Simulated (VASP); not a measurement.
The system is B2AsH2.

```
B H As
1.0
     0.00000    2.27676    5.01876
     2.25194    0.00000    5.01876
     2.25194    2.27676    0.00000
B H As
2 2 1
Direct
  0.75000 0.75000 0.75000
  0.25000 0.25000 0.25000
  0.36120 0.36120 0.63880
  0.63880 0.63880 0.36120
  0.00000 0.00000 0.00000
```

The cell was generated, and may not be a known phase.

| Quantity | Value |
| --- | --- |
| Program | VASP 6.6.1 |
| Task | relaxation of cell and atoms |
| Functional | PBE |
| Potentials or basis | VASP PAW PBE potentials, release 64 (B, H, As) |
| Cutoff | 600 eV |
| k mesh | 6 × 6 × 6 |
| Occupations | gaussian, width 0.1 eV |
| Spin | no spin polarisation |

At the start: pressure -22.6 GPa; volume 10.29 Å³/atom.

How do energy, volume and symmetry change on relaxing?

Over 31 steps the energy falls by 630.1 meV/atom and the volume is 8.72 Å³/atom (-15.3 %); space group I4/mmm (No. 139, to 0.1 Å) before, Fmmm (No. 69, to 0.1 Å).

The path:
| step | energy change (eV) | largest force (eV/Å) | pressure (GPa) | volume (Å³) |
| --- | --- | --- | --- | --- |
| 1 | 0.0000 | 1.1032 | -22.57 | 51.46 |
| 2 | -1.2820 | 1.0363 | -10.40 | 41.39 |
| 3 | -1.4568 | 0.9081 | 0.57 | 37.71 |
| 4 | -1.4581 | 0.8872 | 2.31 | 37.26 |
| 5 | -1.5596 | 0.8341 | 3.03 | 37.35 |
| 6 | -1.8452 | 0.6586 | 4.51 | 37.58 |
| 7 | -2.0879 | 0.3954 | 11.24 | 37.91 |
| 8 | -2.1472 | 0.4508 | 7.45 | 39.01 |
| 9 | -2.1729 | 0.4678 | 3.71 | 40.32 |
| 10 | -2.1756 | 0.4440 | 2.73 | 40.72 |
| 11 | -2.1825 | 0.4100 | 0.85 | 41.52 |
| 12 | -2.1877 | 0.3862 | -2.58 | 43.15 |
| 13 | -2.3059 | 0.3989 | -3.63 | 43.57 |
| 14 | -2.8044 | 0.2039 | -5.36 | 44.55 |
| 15 | -2.5482 | 0.1698 | 2.58 | 45.36 |
| 16 | -3.0065 | 0.2882 | -5.04 | 45.04 |
| 17 | -2.9314 | 0.3372 | 5.34 | 43.16 |
| 18 | -3.0460 | 0.3051 | -1.84 | 44.37 |
| 19 | -3.0811 | 0.3020 | 0.43 | 43.70 |
| 20 | -3.0847 | 0.3004 | 1.45 | 43.43 |
| 21 | -3.1008 | 0.2688 | 0.87 | 43.81 |
| 22 | -3.1243 | 0.1666 | -0.46 | 44.81 |
| 23 | -3.1273 | 0.1188 | -1.00 | 45.25 |
| 24 | -3.1350 | 0.0940 | 0.00 | 44.71 |
| 25 | -3.1386 | 0.0601 | 1.38 | 44.01 |
| 26 | -3.1414 | 0.0496 | 1.24 | 43.94 |
| 27 | -3.1476 | 0.0149 | 0.83 | 43.72 |
| 28 | -3.1478 | 0.0659 | 0.16 | 43.28 |
| 29 | -3.1499 | 0.0240 | 0.47 | 43.50 |
| 30 | -3.1499 | 0.0259 | 0.46 | 43.49 |
| 31 | -3.1503 | 0.0232 | 0.23 | 43.58 |

Final structure:
```yaml
crystal:
  lattice:
    - [0.00000, 2.76122, 4.99056]
    - [1.58125, 0.00000, 4.99056]
    - [1.58125, 2.76122, 0.00000]
  atoms:
    - { symbol: B, position: [0.75000, 0.75000, 0.75000] }
    - { symbol: B, position: [0.25000, 0.25000, 0.25000] }
    - { symbol: H, position: [0.29515, 0.29515, 0.70485] }
    - { symbol: H, position: [0.70485, 0.70485, 0.29515] }
    - { symbol: As, position: [0.00000, 0.00000, 0.00000] }
```

Caveat: the volume moved by over 15 % at a fixed basis, so the end points are rough; an odd number of electrons without spin polarisation forces a metal; a magnetic or distorted state may lie lower.

Timing: the PBE cell relaxation behind this (5 atoms in its input) took 26 min (wall time) on one MPI rank of Intel Xeon 8259CL. The command was `mpirun -np 1 vasp_std > vasp.out`. The host was shared, so the time is rough.
